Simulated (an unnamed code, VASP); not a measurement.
## Pd: VASP beside the unnamed code

```xyz
1
Lattice="-1.6053 1.6053 1.6053 1.6053 -1.6053 1.6053 1.6053 1.6053 -1.6053" Properties=species:S:1:pos:R:3 pbc="T T T"
Pd    0.0000    0.0000    0.0000
```

Alike in both runs: task single point; functional RPBE; k mesh 16 × 16 × 16; occupations fermi-dirac, width 0.05 eV; collinear spin.

|  | VASP | unnamed code |
| --- | --- | --- |
| version | VASP 6.6.1 | unnamed code |
| potentials or method | VASP PAW PBE potentials, release 64 (Pd) | plane waves (420 eV) with PAW, scalar-relativistic |
| plane-wave cutoff (eV) | 520 | 420 |
| valence electrons in the cell | 10 | 18 |

The unnamed code gave:

* pressure (GPa): -5.1
* net moment per atom (μB): 0.00

Task: Which values does VASP return?

Result: Pressure (GPa): -5.3; net moment per atom (μB): 0.00.

VASP's potentials were made for PBE, not for RPBE. VASP's potentials hold 10 valence electrons a cell and the unnamed code's 18, so a difference there can come from the potentials and not from the codes. The unnamed code's warnings: seeded moment not kept.
